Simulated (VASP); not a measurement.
# Ta2N in VASP: notebook

Ta2N is run at these levels: PBE+D3(BJ); tasks: single point.

Everything below comes from runs of VASP 6.6.1. Logs are shortened: lines on timing, memory, paths and dates and some standing lists are left out, and cuts for length are marked.

## Step 1: The cell of the first run

The cell holds a slab with vacuum, 6 atoms: a = 3.071 Å, b = 3.071 Å, c = 22.214 Å, α = 90.00°, β = 90.00°, γ = 120.00°.

## Step 2: Single point, PBE+D3(BJ) (layers slid over each other)

Contents of INCAR:

```
PREC     = Accurate       # precision mode
ENCUT    = 520            # plane-wave cutoff, eV
EDIFF    = 1E-6           # SCF threshold, eV
ISMEAR   = 0              # smearing method
SIGMA    = 0.1            # smearing width, eV
LREAL    = F              # projectors in reciprocal space
LASPH    = T              # aspherical terms in the spheres
NELM     = 120            # most SCF steps
ALGO     = Normal         # electronic algorithm
ISIF     = 2              # what is computed and relaxed
LWAVE    = F              # write WAVECAR
LCHARG   = F              # write CHGCAR
LDIPOL   = T            
IDIPOL   = 3            
DIPOL    = 0.5 0.5 0.395
GGA      = PE             # functional
IVDW     = 12             # dispersion correction
NBANDS   = 36             # bands
GGA_COMPAT= F            
NELMDL   = -8
```

Contents of KPOINTS:

```
Automatic mesh
0
Gamma
  12 12 1
```

Contents of POSCAR:

```
Ta2N
1.0
    3.0708588097      0.0000000000      0.0000000000
   -1.5354294049      2.6594417407      0.0000000000
    0.0000000000      0.0000000000     22.2140388663
Ta N
4 2
Direct
    0.3333333333      0.6666666667      0.3086795460
    0.6666666667      0.3333333333      0.2025745983
    0.0000000000      1.3333333333      0.5880983168
    0.3333333333      1.0000000000      0.4819933690
    0.0000000000      0.0000000000      0.2556270722
   -0.3333333333      0.6666666667      0.5350458429
```

Potentials or basis: VASP PAW PBE potentials, release 64 (Ta_pv, N).

Command:

```sh
$ cat potpaw_PBE.64/Ta_pv/POTCAR potpaw_PBE.64/N/POTCAR > POTCAR
$ mpirun -np 1 vasp_std > vasp.out
```

OUTCAR:

```text
PREC = Accurate
   ENCUT = 520
   EDIFF = 1E-6
   ISMEAR = 0
   LREAL = F
   LASPH = T
   NELM = 120
   ISIF = 2
   GGA = PE
   IVDW = 12
   NELMDL = -8
 IVDW          = 12

 ion  position               nearest neighbor table
   1  0.333  0.667  0.309-   5 2.13   5 2.13   5 2.13   2 2.95   2 2.95   2 2.95
   2  0.667  0.333  0.203-   5 2.13   5 2.13   5 2.13   1 2.95   1 2.95   1 2.95
   3  0.000  0.333  0.588-   6 2.13   6 2.13   6 2.13   4 2.95   4 2.95   4 2.95
   4  0.333  0.000  0.482-   6 2.13   6 2.13   6 2.13   3 2.95   3 2.95   3 2.95
   5  0.000  0.000  0.256-   1 2.13   1 2.13   1 2.13   2 2.13   2 2.13   2 2.13
   6  0.667  0.667  0.535-   4 2.13   3 2.13   3 2.13   4 2.13   3 2.13   4 2.13

  LATTYP: Found a hexagonal cell.
 ALAT       =     3.0708588097
 C/A-ratio  =     7.2338196716

  Lattice vectors:

 A1 = (   3.0708588097,   0.0000000000,   0.0000000000)
 A2 = (  -1.5354294049,   2.6594417407,   0.0000000000)
 A3 = (   0.0000000000,   0.0000000000,  22.2140388663)

Analysis of symmetry for initial positions (statically):
=====================================================================
 Subroutine PRICEL returns:
 Original cell was already a primitive cell.

 Routine SETGRP: Setting up the symmetry group for a
 hexagonal supercell.

 Subroutine GETGRP returns: Found  2 space group operations
 (whereof  1 operations were pure point group operations)
 out of a pool of 24 trial point group operations.

The static configuration has the point symmetry C_1 .
 The point group associated with its full space group is S_2 .

Analysis of symmetry for dynamics (positions and initial velocities):
=====================================================================
 Subroutine PRICEL returns:
 Original cell was already a primitive cell.

 Routine SETGRP: Setting up the symmetry group for a
 hexagonal supercell.

 Subroutine GETGRP returns: Found  2 space group operations
 (whereof  1 operations were pure point group operations)
 out of a pool of 24 trial point group operations.

The dynamic configuration has the point symmetry C_1 .
 The point group associated with its full space group is S_2 .

 Subroutine INISYM returns: Found  2 space group operations
 (whereof  1 operations are pure point group operations),
 and found     1 'primitive' translations

----------------------------------------------------------------------------------------

                                     Primitive cell

  volume of cell :     181.4169

  direct lattice vectors                    reciprocal lattice vectors
     3.070858810  0.000000000  0.000000000     0.325641803  0.188009383  0.000000000
    -1.535429405  2.659441741  0.000000000     0.000000000  0.376018765  0.000000000
     0.000000000  0.000000000 22.214038866     0.000000000  0.000000000  0.045016577

  length of vectors
     3.070858810  3.070858810 22.214038866     0.376018765  0.376018765  0.045016577

  position of ions in fractional coordinates (direct lattice)
     0.333333333  0.666666667  0.308679546
     0.666666667  0.333333333  0.202574598
     1.000000000  0.333333333  0.588098317
     0.333333333  0.000000000  0.481993369
     0.000000000  0.000000000  0.255627072
     0.666666667  0.666666667  0.535045843

  ion indices of the primitive-cell ions
   primitive index   ion index
                 1           1
                 2           2
                 3           3
                 4           4
                 5           5
                 6           6

----------------------------------------------------------------------------------------

 KPOINTS: Automatic mesh

Automatic generation of k-mesh.
 Grid dimensions read from file:
 generate k-points for:   12   12    1

 Generating k-lattice:

  Cartesian coordinates                     Fractional coordinates (reciprocal lattice)
     0.027136817  0.015667449  0.000000000     0.083333333 -0.000000000  0.000000000
     0.000000000  0.031334897  0.000000000     0.000000000  0.083333333  0.000000000
     0.000000000  0.000000000  0.045016577     0.000000000  0.000000000  1.000000000

  Length of vectors
     0.031334897  0.031334897  0.045016577

  Shift w.r.t. Gamma in fractional coordinates (k-lattice)
     0.000000000  0.000000000  0.000000000

 Subroutine IBZKPT returns following result:
 ===========================================

 Found     74 irreducible k-points:

 Following reciprocal coordinates:
            Coordinates               Weight
  0.000000  0.000000  0.000000      1.000000
  0.083333  0.000000  0.000000      2.000000
  0.000000  0.083333  0.000000      2.000000
 -0.083333  0.083333  0.000000      2.000000
  0.166667 -0.000000  0.000000      2.000000
  0.000000  0.166667  0.000000      2.000000
[... 16 lines left out ...]
  0.166667  0.083333  0.000000      2.000000
 -0.083333  0.250000  0.000000      2.000000
 [... further k-points ...]
   k-points           NKPTS =     74   k-points in BZ     NKDIM =     74   number of bands    NBANDS=     36
   number of dos      NEDOS =    301   number of ions     NIONS =      6
   total plane-waves  NPLWV =  96768
   dimension x,y,z NGX =    24 NGY =   24 NGZ =  168
   dimension x,y,z NGXF=    48 NGYF=   48 NGZF=  336
   ions per type =               4   2
   NGX,Y,Z   is equivalent  to a cutoff of  12.99, 12.99, 12.57 a.u.
   NGXF,Y,Z  is equivalent  to a cutoff of  25.99, 25.99, 25.15 a.u.
 SYSTEM =  unknown system
   PREC   = accura    normal or accurate (medium, high low for compatibility)
   ISTART =      0    job   : 0-new  1-cont  2-samecut
   ICHARG =      2    charge: 1-file 2-atom 10-const
   ISPIN  =      1    spin polarized calculation?
   LNONCOLLINEAR =      F non collinear calculations
   LSORBIT =      F    spin-orbit coupling
   LASPH  =      T    aspherical Exc in radial PAW
   ENCUT  =  520.0 eV  38.22 Ry    6.18 a.u.   5.71  5.71 41.30*2*pi/ulx,y,z
   NELM   =    120;   NELMIN=  2; NELMDL= -8     # of ELM steps
   EDIFF  = 0.1E-05   stopping-criterion for ELM
   LREAL  =      F    real-space projection
   EDIFFG = 0.1E-04   stopping-criterion for IOM
   NSW    =      0    number of steps for IOM
   IBRION =     -1    ionic relax: 0-MD 1-quasi-New 2-CG
   NFREE  =      0    steps in history (QN), initial steepest desc. (CG)
   ISIF   =      2    stress and relaxation
   ISYM   =      2    0-nonsym 1-usesym 2-fastsym
   POTIM  = 0.5000    time-step for ionic-motion
   TEBEG  =    0.0;   TEEND  =   0.0 temperature during run
   PSTRESS=    0.0 pullay stress
   NELECT =      54.0000    total number of electrons
   NUPDOWN=      -1.0000    fix difference up-down
   EMIN   =  10.00;   EMAX   =-10.00  energy-range for DOS
   EFERMI =   0.00;   METHOD = LEGACY
   ISMEAR =     0;   SIGMA  =   0.10  broadening in eV -4-tet -1-fermi 0-gaus
   EFERMI_NEDOS =   21; number of points for ismear=-14 and -15
   IALGO  =     38    algorithm
   IMIX   =      4    mixing-type and parameters
     AMIX     =   0.40;   BMIX     =  1.00
     AMIX_MAG =   1.60;   BMIX_MAG =  1.00
  volume/ion in A,a.u.               =      30.24       204.04
  Fermi-wavevector in a.u.,A,eV,Ry     =   1.093067  2.065597 16.256180  1.194796
  Thomas-Fermi vector in A             =   2.229345
   LORBIT       =      0    0 simple, 1 ext, 2 COOP (PROOUT), +10 PAW based schemes
   GGA     = PE    functional components
   LHFCALC =     F    Hartree Fock is set to
   AEXX    =    0.0000 exact exchange contribution
   IVDW    =    12    specifies the selected vdW correction
   LEPSILON=     F    determine dielectric tensor
   LRPA    =     F    only Hartree local field effects (RPA)
 non-spin polarized calculation
 Gauss-broadening in eV      SIGMA  =   0.10
  energy-cutoff  :      520.00
  volume of cell :      181.42
 maximum number of plane-waves:      4916
   NGX = 11   NGY = 11   NGZ = 83

 dipolmoment           0.000000      0.000000      0.000153 electrons x Angstroem

 number of electron      54.0000001 magnetization

 dipolmoment           0.000000      0.000000     -0.000004 electrons x Angstroem

 Free energy of the ion-electron system (eV)
  ---------------------------------------------------
  ext. energy  EPLUGINS =         0.00000000
  ---------------------------------------------------
  free energy    TOTEN  =       -63.23675811 eV

  energy without entropy =      -63.21448170  energy(sigma->0) =      -63.22561990

 E-fermi :   0.7721     XC(G=0):  -6.9234

 val. band max:        0.7714448933   @ k =   0.4167   0.3333   0.0000
 cond. band min:       0.7743378094   @ k =   0.4167  -0.1667   0.0000
 fundamental gap:      0.0028929161
 Fermi energy:         0.7720605218

 k-point     1 :       0.0000    0.0000    0.0000
  band No.  band energies     occupation
      1     -34.9807      2.00000
      2     -34.9753      2.00000
      3     -34.2832      2.00000
      4     -34.2769      2.00000
      5     -34.1022      2.00000
      6     -34.1019      2.00000
[... 28 lines left out ...]
     35       2.2077      0.00000
     36       2.2115      0.00000

 k-point     2 :       0.0833    0.0000    0.0000
  band No.  band energies     occupation
      1     -34.9681      2.00000
      2     -34.9629      2.00000
      3     -34.2954      2.00000
      4     -34.2894      2.00000
      5     -34.1409      2.00000
      6     -34.1404      2.00000
[... 28 lines left out ...]
     35       2.6594      0.00000
     36       2.8158      0.00000
[... 817 lines left out ...]
     35       3.1495      0.00000
     36       3.3999      0.00000

 k-point    24 :      -0.0833    0.2500    0.0000
  band No.  band energies     occupation
      1     -34.9067      2.00000
      2     -34.9032      2.00000
      3     -34.4315      2.00000
      4     -34.4281      2.00000
      5     -34.2819      2.00000
      6     -34.2812      2.00000
[... 28 lines left out ...]
     35       3.1302      0.00000
     36       3.3326      0.00000

 [... further k-points ...]

------------------------ aborting loop because EDIFF is reached ----------------------------------------

 vacuum level on the upper side and lower side of the slab       (xc-potential included)        -0.192        -0.190

 Edisp (eV)   -2.08269

 E8    (eV) :    -1.0364

  FORCE on cell =-STRESS in cart. coord.  units (eV):
  Direction    XX          YY          ZZ          XY          YZ          ZX
  --------------------------------------------------------------------------------------
  -------------------------------------------------------------------------------------
  Total      -0.12945     0.34452    -3.96007    -0.25298     0.73854    -0.00660
  in kB      -1.14323     3.04258   -34.97320    -2.23420     6.52240    -0.05831
  external pressure =      -11.02 kB  Pullay stress =        0.00 kB

 VOLUME and BASIS-vectors are now :
 -----------------------------------------------------------------------------
  energy-cutoff  :      520.00
  volume of cell :      181.42
      direct lattice vectors                 reciprocal lattice vectors
     3.070858810  0.000000000  0.000000000     0.325641803  0.188009383  0.000000000
    -1.535429405  2.659441741  0.000000000     0.000000000  0.376018765  0.000000000
     0.000000000  0.000000000 22.214038866     0.000000000  0.000000000  0.045016577

 POSITION                                       TOTAL-FORCE (eV/Angst)
 -----------------------------------------------------------------------------------
     -0.00000      1.77296      6.85702         0.050896     -0.134944      1.303299
      1.53543      0.88648      4.50000        -0.003371      0.017488     -0.189906
     -0.51181      0.88648     13.06404         0.003371     -0.017488      0.189906
      1.02362      0.00000     10.70702        -0.050896      0.134944     -1.303299
      0.00000      0.00000      5.67851        -0.026002     -0.059517      0.077664
      1.02362      1.77296     11.88553         0.026002      0.059517     -0.077664
 -----------------------------------------------------------------------------------
    total drift:                                0.000000      0.000000     -0.000064

  FREE ENERGIE OF THE ION-ELECTRON SYSTEM (eV)
  ---------------------------------------------------
  free  energy   TOTEN  =       -65.3194478543 eV

  energy  without entropy=      -65.2971714429  energy(sigma->0) =      -65.30830965

 vacuum level on the upper side and lower side of the slab         5.427         5.432
```

Run time: 23 min. Hardware: 1 thread of Oxide Virtual Turin-like, shared host; peak memory 0.53 GiB.

Results:

```
Free energy                : -65.3194 eV
Largest force              : 1.311 eV/Å
Band gap on the k mesh     : zero (bands 27 and 28 overlap by 1.75 eV)
Dispersion energy per atom : -0.347 eV
```

Forces in eV/Å, atoms in the order of the input:
```
Ta   0.051 -0.135  1.303
Ta  -0.003  0.017 -0.190
Ta   0.003 -0.017  0.190
Ta  -0.051  0.135 -1.303
N   -0.026 -0.060  0.078
N    0.026  0.060 -0.078
```

Caveat: the cell differs from its parent crystal (layers slid over each other); spin-orbit coupling is left out, which moves the levels of the heavy elements.

## Step 3: Single point, PBE+D3(BJ) (layers slid over each other)

Contents of INCAR:

```
SYSTEM = Ta2N
ALGO = Normal
DIPOL = 0.5 0.5 0.395
EDIFF = 1E-6
ENCUT = 520
GGA = PE
GGA_COMPAT = .FALSE.
IDIPOL = 3
ISIF = 2
ISMEAR = 0
IVDW = 12
LASPH = .TRUE.
LCHARG = .TRUE.
LDIPOL = .TRUE.
LELF = .TRUE.
LREAL = .FALSE.
LVACPOTAV = .TRUE.
LVHAR = .TRUE.
LWAVE = .FALSE.
NBANDS = 36
NELM = 120
NELMDL = -8
PREC = Accurate
SIGMA = 0.1
```

Contents of KPOINTS:

```
k-points
0
G
  12 12 1
  0 0 0
```

Contents of POSCAR:

```
Ta2N
1.0
    3.0708588097      0.0000000000      0.0000000000
   -1.5354294049      2.6594417407      0.0000000000
    0.0000000000      0.0000000000     22.2140388663
Ta N
4 2
Direct
    0.3333333333      0.6666666667      0.3086795460
    0.6666666667      0.3333333333      0.2025745983
    0.0000000000      1.1666666667      0.5880983168
    0.3333333333      0.8333333333      0.4819933690
    0.0000000000      0.0000000000      0.2556270722
   -0.3333333333      0.5000000000      0.5350458429
```

Potentials or basis: VASP PAW PBE potentials, release 64 (Ta_pv, N).

Command:

```sh
$ cat potpaw_PBE.64/Ta_pv/POTCAR potpaw_PBE.64/N/POTCAR > POTCAR
$ mpirun -np 1 vasp_std > vasp.out
```

OUTCAR:

```text
SYSTEM = Ta2N
   EDIFF = 1E-6
   ENCUT = 520
   GGA = PE
   ISIF = 2
   ISMEAR = 0
   IVDW = 12
   LASPH = .TRUE.
   LREAL = .FALSE.
   NELM = 120
   NELMDL = -8
   PREC = Accurate
 IVDW          = 12

 ion  position               nearest neighbor table
   1  0.333  0.667  0.309-   5 2.13   5 2.13   5 2.13   2 2.95   2 2.95   2 2.95
   2  0.667  0.333  0.203-   5 2.13   5 2.13   5 2.13   1 2.95   1 2.95   1 2.95
   3  0.000  0.167  0.588-   6 2.13   6 2.13   6 2.13   4 2.95   4 2.95   4 2.95
   4  0.333  0.833  0.482-   6 2.13   6 2.13   6 2.13   3 2.95   3 2.95   3 2.95
   5  0.000  0.000  0.256-   1 2.13   1 2.13   1 2.13   2 2.13   2 2.13   2 2.13
[... 1155 lines left out ...]
  Total      -0.02441     0.12969    -3.39895    -0.14730     0.75105    -0.24307
  in kB      -0.21556     1.14535   -30.01766    -1.30088     6.63290    -2.14671
  external pressure =       -9.70 kB  Pullay stress =        0.00 kB

 VOLUME and BASIS-vectors are now :
 -----------------------------------------------------------------------------
  energy-cutoff  :      520.00
  volume of cell :      181.42
      direct lattice vectors                 reciprocal lattice vectors
     3.070858810  0.000000000  0.000000000     0.325641803  0.188009383  0.000000000
    -1.535429405  2.659441741  0.000000000     0.000000000  0.376018765  0.000000000
     0.000000000  0.000000000 22.214038866     0.000000000  0.000000000  0.045016577

 POSITION                                       TOTAL-FORCE (eV/Angst)
 -----------------------------------------------------------------------------------
     -0.00000      1.77296      6.85702         0.078405     -0.156985      1.066561
      1.53543      0.88648      4.50000        -0.012462      0.022104     -0.165178
     -0.25590      0.44324     13.06404         0.012462     -0.022104      0.165178
     -0.25590      2.21620     10.70702        -0.078405      0.156985     -1.066561
      0.00000      0.00000      5.67851         0.007698     -0.054182      0.100067
      1.27952      1.32972     11.88553        -0.007698      0.054182     -0.100067
 -----------------------------------------------------------------------------------
    total drift:                                0.000000     -0.000000     -0.000910

  FREE ENERGIE OF THE ION-ELECTRON SYSTEM (eV)
  ---------------------------------------------------
  free  energy   TOTEN  =       -65.2173911984 eV

  energy  without entropy=      -65.1943164084  energy(sigma->0) =      -65.20585380

 vacuum level on the upper side and lower side of the slab         5.602         5.602
```

OSZICAR:

```text
N       E                     dE             d eps       ncg     rms          rms(c)
DAV:   1     0.493199488756E+03    0.49320E+03   -0.30141E+04  6080   0.137E+03
DAV:   2    -0.388415440396E+02   -0.53204E+03   -0.52084E+03  6468   0.389E+02
DAV:   3    -0.699698693380E+02   -0.31128E+02   -0.30447E+02  6856   0.850E+01
[... 16 lines left out ...]
DAV:  20    -0.631342094133E+02   -0.54151E-04   -0.15267E-05  5236   0.131E-02    0.435E-03
DAV:  21    -0.631342746639E+02   -0.65251E-04   -0.13099E-05  5148   0.134E-02    0.225E-03
DAV:  22    -0.631343123198E+02   -0.37656E-04   -0.57385E-06  4920   0.906E-03    0.180E-03
DAV:  23    -0.631343287231E+02   -0.16403E-04   -0.21419E-06  4072   0.652E-03    0.694E-04
DAV:  24    -0.631343295802E+02   -0.85713E-06   -0.15870E-07  3052   0.234E-03
   1 F= -.65217391E+02 E0= -.65205854E+02  d E =-.230748E-01
```

It took 22 min on 1 thread of Oxide Virtual Turin-like, shared host; peak memory 0.53 GiB.

What came out:

```
Free energy                : -65.2174 eV
Largest force              : 1.081 eV/Å
Band gap on the k mesh     : zero (bands 27 and 28 overlap by 1.76 eV)
Dispersion energy per atom : -0.347 eV
```

Forces in eV/Å, atoms in the order of the input:
```
Ta   0.078 -0.157  1.067
Ta  -0.012  0.022 -0.165
Ta   0.012 -0.022  0.165
Ta  -0.078  0.157 -1.067
N    0.008 -0.054  0.100
N   -0.008  0.054 -0.100
```

Caveat: the cell differs from its parent crystal (layers slid over each other); spin-orbit coupling is left out, which moves the levels of the heavy elements.

(Part 1 of 2 ends here.)
